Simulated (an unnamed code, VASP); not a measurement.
Na4MgScP3O12 in VASP and in the unnamed code

```
Na Mg Sc P O
1.0
     4.53555    2.61860    7.39160
    -4.53555    2.61860    7.39160
     0.00000   -5.23721    7.39160
Na Mg Sc P O
8 2 2 6 24
Direct
  0.88555 0.61661 0.24314
  0.61661 0.24314 0.88555
  0.24314 0.88555 0.61661
  0.38555 0.74314 0.11661
  0.74314 0.11661 0.38555
  0.11661 0.38555 0.74314
  0.49743 0.49743 0.49743
  0.99743 0.99743 0.99743
  0.34963 0.34963 0.34963
  0.84963 0.84963 0.84963
  0.65026 0.65026 0.65026
  0.15026 0.15026 0.15026
  0.54811 0.95611 0.24963
  0.95611 0.24963 0.54811
  0.24963 0.54811 0.95611
  0.04811 0.74963 0.45611
  0.74963 0.45611 0.04811
  0.45611 0.04811 0.74963
  0.51949 0.12157 0.28019
  0.12157 0.28019 0.51949
  0.28019 0.51949 0.12157
  0.01949 0.78019 0.62157
  0.78019 0.62157 0.01949
  0.62157 0.01949 0.78019
  0.48163 0.87911 0.72212
  0.87911 0.72212 0.48163
  0.72212 0.48163 0.87911
  0.98163 0.22212 0.37911
  0.22212 0.37911 0.98163
  0.37911 0.98163 0.22212
  0.42891 0.22253 0.58414
  0.22253 0.58414 0.42891
  0.58414 0.42891 0.22253
  0.92891 0.08414 0.72253
  0.08414 0.72253 0.92891
  0.72253 0.92891 0.08414
  0.56821 0.77893 0.41673
  0.77893 0.41673 0.56821
  0.41673 0.56821 0.77893
  0.06821 0.91673 0.27893
  0.91673 0.27893 0.06821
  0.27893 0.06821 0.91673
```

Alike in both runs: task electric field gradients; functional r2SCAN; k mesh 3 × 3 × 3; occupations fermi-dirac, width 0.02 eV; no spin polarisation.

|  | VASP | unnamed code |
| --- | --- | --- |
| version | VASP 6.6.1 | unnamed code |
| potentials or method | VASP PAW PBE potentials, release 64 (Na_pv, Mg, Sc_sv, P, O) | plane-wave PAW, scalar-relativistic |
| plane-wave cutoff (eV) | 520 | 500 |
| valence electrons in the cell | 256 | 288 |

The unnamed code gave:

```
gap on the k mesh at the Fermi level (eV)                     : 5.15
pressure (GPa)                                                : -4.7
traceless stress, the component that is largest in VASP (GPa) : 0.49
rms of the force components (eV/Å)                            : 0.243
size of Vzz on the site where it differs most (V/Å²)          : 87.8
```

**Question.** Which values does VASP return?

**Answer.** gap on the k mesh at the Fermi level (eV): 5.16; pressure (GPa): -5.3; traceless stress, the component that is largest in VASP (GPa): 0.44; rms of the force components (eV/Å): 0.280; size of Vzz on the site where it differs most (V/Å²): 85.6.

VASP's potentials were made for PBE, not for r2SCAN. Atom by atom the forces differ by 0.057 eV/Å (rms over components). VASP's potentials hold 256 valence electrons a cell and the unnamed code's 288, so a difference there can come from the potentials and not from the codes.

Cost of the runs:

|  | VASP | unnamed code |
| --- | --- | --- |
| wall time | not given | 216 s |
| run on | 1 MPI rank | 1 thread |
| processor | Intel Xeon Platinum 8481C (Sapphire Rapids) | Arm Neoverse V2 |
| GPUs | 1 NVIDIA H100 GPU | none |
| launch command | `mpirun -np 1 vasp_std > vasp.out` | `dft run input.yaml --threads 1 --pin off --max-ram 2560MiB --backend cpu --events-out ev --progress --plain --runs-dir out` |

Each time is that of a single run on a shared host, so it is rough. A run may also have computed things that aren't shown. The unnamed code was a development build. These times show the scale of the cost.
